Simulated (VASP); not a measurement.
# Nb (I4/mmm) in VASP: single point with PBEsol

Aim: the single point of Nb with PBEsol.

Program: VASP 6.6.1. These are calculated values, not measurements. Logs are shortened: lines on timing, memory, paths and dates and some standing lists are left out, and cuts for length are marked.

### 1 The cell of the first run

The structure is tetragonal, space group I4/mmm (No. 139). Conventional cell: a = 2.991 Å, b = 2.991 Å, c = 4.145 Å, α = 90.00°, β = 90.00°, γ = 90.00°. Within 3.9 Å of Nb (site symmetry 4/mmm) lie 12 Nb at 2.96 to 2.99 Å.

### 2 Single point, PBEsol (zz strain of -2 %)

The input, INCAR:

```
PREC = Accurate
ENCUT = 500
EDIFF = 1E-6
ISMEAR = -1
SIGMA = 0.08
LREAL = F
LASPH = T
NELM = 120
ALGO = Normal
ISIF = 2
LWAVE = F
LCHARG = T
GGA = PS
LELF = T
LVHAR = T
NBANDS = 12
GGA_COMPAT = F
```

The input, KPOINTS:

```
Automatic mesh
0
Gamma
  13 13 13
```

The input, POSCAR:

```
Nb
1.0
    0.0000000000      2.1150000000      2.0727000000
    2.1150000000      0.0000000000      2.0727000000
    2.1150000000      2.1150000000      0.0000000000
Nb
1
Direct
    0.0000000000      0.0000000000      0.0000000000
```

Potentials or basis: VASP PAW PBE potentials, release 64 (Nb_sv).

Started as:

```
> cat potpaw_PBE.64/Nb_sv/POTCAR > POTCAR
> mpirun -np 1 vasp_std > vasp.out
```

OUTCAR:

```text
PREC = Accurate
   ENCUT = 500
   EDIFF = 1E-6
   ISMEAR = -1
   LREAL = F
   LASPH = T
   NELM = 120
   ISIF = 2
   GGA = PS

 ion  position               nearest neighbor table
   1  0.000  0.000  0.000-

  LATTYP: Found a body centered tetragonal cell.
 ALAT       =     2.9910616844
 C/A-ratio  =     1.3859292911

  Lattice vectors:

 A1 = (   0.0000000000,  -2.1150000000,  -2.0727000000)
 A2 = (   0.0000000000,   2.1150000000,  -2.0727000000)
 A3 = (   2.1150000000,   0.0000000000,   2.0727000000)

Analysis of symmetry for initial positions (statically):
=====================================================================
 Subroutine PRICEL returns:
 Original cell was already a primitive cell.

 Routine SETGRP: Setting up the symmetry group for a
 body centered tetragonal supercell.

 Subroutine GETGRP returns: Found 16 space group operations
 (whereof 16 operations were pure point group operations)
 out of a pool of 16 trial point group operations.

The static configuration has the point symmetry D_4h.

Analysis of symmetry for dynamics (positions and initial velocities):
=====================================================================
 Subroutine PRICEL returns:
 Original cell was already a primitive cell.

 Routine SETGRP: Setting up the symmetry group for a
 body centered tetragonal supercell.

 Subroutine GETGRP returns: Found 16 space group operations
 (whereof 16 operations were pure point group operations)
 out of a pool of 16 trial point group operations.

The dynamic configuration has the point symmetry D_4h.

 Subroutine INISYM returns: Found 16 space group operations
 (whereof 16 operations are pure point group operations),
 and found     1 'primitive' translations

----------------------------------------------------------------------------------------

                                     Primitive cell

  volume of cell :      18.5433

  direct lattice vectors                    reciprocal lattice vectors
     0.000000000  2.115000000  2.072700000    -0.236406619  0.236406619  0.241231244
     2.115000000  0.000000000  2.072700000     0.236406619 -0.236406619  0.241231244
     2.115000000  2.115000000  0.000000000     0.236406619  0.236406619 -0.241231244

  length of vectors
     2.961302127  2.961302127  2.991061684     0.412272595  0.412272595  0.412272595

  position of ions in fractional coordinates (direct lattice)
     0.000000000  0.000000000  0.000000000

  ion indices of the primitive-cell ions
   primitive index   ion index
                 1           1

----------------------------------------------------------------------------------------

 KPOINTS: Automatic mesh

Automatic generation of k-mesh.
 Grid dimensions read from file:
 generate k-points for:   13   13   13

 Generating k-lattice:

  Cartesian coordinates                     Fractional coordinates (reciprocal lattice)
    -0.018185125  0.018185125  0.018556250     0.076923077  0.000000000  0.000000000
     0.018185125 -0.018185125  0.018556250     0.000000000  0.076923077  0.000000000
     0.018185125  0.018185125 -0.018556250     0.000000000  0.000000000  0.076923077

  Length of vectors
     0.031713277  0.031713277  0.031713277

  Shift w.r.t. Gamma in fractional coordinates (k-lattice)
     0.000000000  0.000000000  0.000000000

 Subroutine IBZKPT returns following result:
 ===========================================

 Found    196 irreducible k-points:

 Following reciprocal coordinates:
            Coordinates               Weight
  0.000000  0.000000  0.000000      1.000000
  0.076923 -0.000000  0.000000      8.000000
  0.153846 -0.000000  0.000000      8.000000
  0.230769 -0.000000  0.000000      8.000000
  0.307692 -0.000000  0.000000      8.000000
  0.384615  0.000000  0.000000      8.000000
[... 16 lines left out ...]
  0.384615  0.153846  0.000000      8.000000
  0.461538  0.153846  0.000000      8.000000
 [... further k-points ...]
   k-points           NKPTS =    196   k-points in BZ     NKDIM =    196   number of bands    NBANDS=     12
   number of dos      NEDOS =    301   number of ions     NIONS =      1
   total plane-waves  NPLWV =  13824
   dimension x,y,z NGX =    24 NGY =   24 NGZ =   24
   dimension x,y,z NGXF=    48 NGYF=   48 NGZF=   48
   ions per type =               1
   NGX,Y,Z   is equivalent  to a cutoff of  13.47, 13.47, 13.34 a.u.
   NGXF,Y,Z  is equivalent  to a cutoff of  26.95, 26.95, 26.68 a.u.
 SYSTEM =  unknown system
   PREC   = accura    normal or accurate (medium, high low for compatibility)
   ISTART =      0    job   : 0-new  1-cont  2-samecut
   ICHARG =      2    charge: 1-file 2-atom 10-const
   ISPIN  =      1    spin polarized calculation?
   LNONCOLLINEAR =      F non collinear calculations
   LSORBIT =      F    spin-orbit coupling
   LASPH  =      T    aspherical Exc in radial PAW
   ENCUT  =  500.0 eV  36.75 Ry    6.06 a.u.   5.40  5.40  5.45*2*pi/ulx,y,z
   NELM   =    120;   NELMIN=  2; NELMDL= -5     # of ELM steps
   EDIFF  = 0.1E-05   stopping-criterion for ELM
   LREAL  =      F    real-space projection
   EDIFFG = 0.1E-04   stopping-criterion for IOM
   NSW    =      0    number of steps for IOM
   IBRION =     -1    ionic relax: 0-MD 1-quasi-New 2-CG
   NFREE  =      0    steps in history (QN), initial steepest desc. (CG)
   ISIF   =      2    stress and relaxation
   ISYM   =      2    0-nonsym 1-usesym 2-fastsym
   POTIM  = 0.5000    time-step for ionic-motion
   TEBEG  =    0.0;   TEEND  =   0.0 temperature during run
   PSTRESS=    0.0 pullay stress
   NELECT =      13.0000    total number of electrons
   NUPDOWN=      -1.0000    fix difference up-down
   EMIN   =  10.00;   EMAX   =-10.00  energy-range for DOS
   EFERMI =   0.00;   METHOD = LEGACY
   ISMEAR =    -1;   SIGMA  =   0.08  broadening in eV -4-tet -1-fermi 0-gaus
   EFERMI_NEDOS =   21; number of points for ismear=-14 and -15
   IALGO  =     38    algorithm
   IMIX   =      4    mixing-type and parameters
     AMIX     =   0.40;   BMIX     =  1.00
     AMIX_MAG =   1.60;   BMIX_MAG =  1.00
  volume/ion in A,a.u.               =      18.54       125.14
  Fermi-wavevector in a.u.,A,eV,Ry     =   1.454321  2.748268 28.776989  2.115049
  Thomas-Fermi vector in A             =   2.571485
   LORBIT       =      0    0 simple, 1 ext, 2 COOP (PROOUT), +10 PAW based schemes
   GGA     = PS    functional components
   LHFCALC =     F    Hartree Fock is set to
   AEXX    =    0.0000 exact exchange contribution
   IVDW    =     0    specifies the selected vdW correction
   LEPSILON=     F    determine dielectric tensor
   LRPA    =     F    only Hartree local field effects (RPA)
 non-spin polarized calculation
  energy-cutoff  :      500.00
  volume of cell :       18.54
 maximum number of plane-waves:       503
 NGX is ok and might be reduce to    24

 number of electron      13.0000001 magnetization

 Free energy of the ion-electron system (eV)
  ---------------------------------------------------
  ext. energy  EPLUGINS =         0.00000000
  ---------------------------------------------------
  free energy    TOTEN  =       -10.61989343 eV

  energy without entropy =      -10.58736013  energy(sigma->0) =      -10.60362678

 E-fermi :  10.9787     XC(G=0): -12.4818

 val. band max:       10.9686772043   @ k =  -0.1538   0.3077   0.2308
 cond. band min:      10.9799886714   @ k =  -0.3077   0.0000   0.0769
 fundamental gap:      0.0113114671
 Fermi energy:        10.9786920892

 k-point     1 :       0.0000    0.0000    0.0000
  band No.  band energies     occupation
      1     -43.6809      2.00000
      2     -19.0650      2.00000
      3     -19.0650      2.00000
      4     -19.0643      2.00000
      5       4.7192      2.00000
      6      11.0197      0.74943
      7      11.0197      0.74943
      8      11.2550      0.06133
      9      13.5714      0.00000
     10      13.8841      0.00000
     11      22.8516      0.00000
     12      27.4345      0.00000

 k-point     2 :       0.0769   -0.0000    0.0000
  band No.  band energies     occupation
      1     -43.6694      2.00000
      2     -19.1411      2.00000
      3     -19.0754      2.00000
      4     -19.0729      2.00000
      5       4.9425      2.00000
      6      10.9000      1.45577
      7      11.1203      0.29094
      8      11.3052      0.03321
      9      13.4907      0.00000
     10      13.7851      0.00000
     11      23.2985      0.00000
     12      26.7324      0.00000

 k-point     3 :       0.1538   -0.0000    0.0000
  band No.  band energies     occupation
      1     -43.6373      2.00000
      2     -19.3490      2.00000
      3     -19.1041      2.00000
      4     -19.0961      2.00000
      5       5.5547      2.00000
      6      10.5431      1.99140
      7      11.3302      0.02440
      8      11.5124      0.00253
      9      13.3876      0.00000
     10      13.6186      0.00000
     11      24.2710      0.00000
     12      25.4728      0.00000
[... 286 lines left out ...]
 k-point    23 :       0.3846    0.1538    0.0000
  band No.  band energies     occupation
      1     -43.4994      2.00000
      2     -20.0036      2.00000
      3     -19.2980      2.00000
      4     -19.2975      2.00000
      5       7.6507      2.00000
      6       9.7585      2.00000
      7      10.8432      1.68954
      8      11.8566      0.00003
      9      14.8558      0.00000
     10      15.4447      0.00000
     11      23.2479      0.00000
     12      25.8133      0.00000

 k-point    24 :       0.4615    0.1538    0.0000
  band No.  band energies     occupation
      1     -43.4682      2.00000
      2     -20.1638      2.00000
      3     -19.3539      2.00000
      4     -19.3101      2.00000
      5       7.7472      2.00000
      6       9.9948      1.99999
      7      11.0452      0.60693
      8      11.6204      0.00066
      9      15.8816      0.00000
     10      16.2337      0.00000
     11      21.8676      0.00000
     12      24.6805      0.00000

 [... further k-points ...]
[... 5 lines left out ...]
  --------------------------------------------------------------------------------------
  -------------------------------------------------------------------------------------
  Total       -0.2331564     -0.2331564     -0.8968433      0.0000000      0.0000000     -0.0000000
  in kB      -20.1451632    -20.1451632    -77.4889845      0.0000000      0.0000000     -0.0000000
  external PRESSURE =     -39.2597703 kB  Pullay stress =       0.0000000 kB

 VOLUME and BASIS-vectors are now :
 -----------------------------------------------------------------------------
  energy-cutoff  :      500.00
  volume of cell :       18.54
      direct lattice vectors                 reciprocal lattice vectors
     0.000000000  2.115000000  2.072700000    -0.236406619  0.236406619  0.241231244
     2.115000000  0.000000000  2.072700000     0.236406619 -0.236406619  0.241231244
     2.115000000  2.115000000  0.000000000     0.236406619  0.236406619 -0.241231244

 POSITION                                       TOTAL-FORCE (eV/Angst)
 -----------------------------------------------------------------------------------
      0.00000      0.00000      0.00000         0.000000     -0.000000      0.000000
 -----------------------------------------------------------------------------------
    total drift:                                0.000000      0.000000      0.000000

  FREE ENERGIE OF THE ION-ELECTRON SYSTEM (eV)
  ---------------------------------------------------
  free  energy   TOTEN  =       -10.6198934261 eV

  energy  without entropy=      -10.5873601267  energy(sigma->0) =      -10.60362678
```

Run time: 31 s. Hardware: 1 thread of Intel Xeon 8481C, shared host; peak memory 0.17 GiB.

Results:

```yaml
Free_energy: -10.6199 eV
Pressure: -3.9 GPa
Band_gap_on_the_k_mesh: zero (an odd number of electrons rules out a gap without spin polarisation)
```

Levels at points of the mesh, in eV from the Fermi level:
```tsv
k point	band 4	band 5	band 6	band 7	band 8	band 9
(0.00, 0.00, 0.00)	-30.04	-6.26	0.04	0.04	0.28	2.59
```

Caveat: the cell differs from its parent crystal (zz strain of -2 %); the stress differs along the axes, from -8 to -2 GPa; the PAW data sets were made with another functional, which shifts forces and pressure a little.
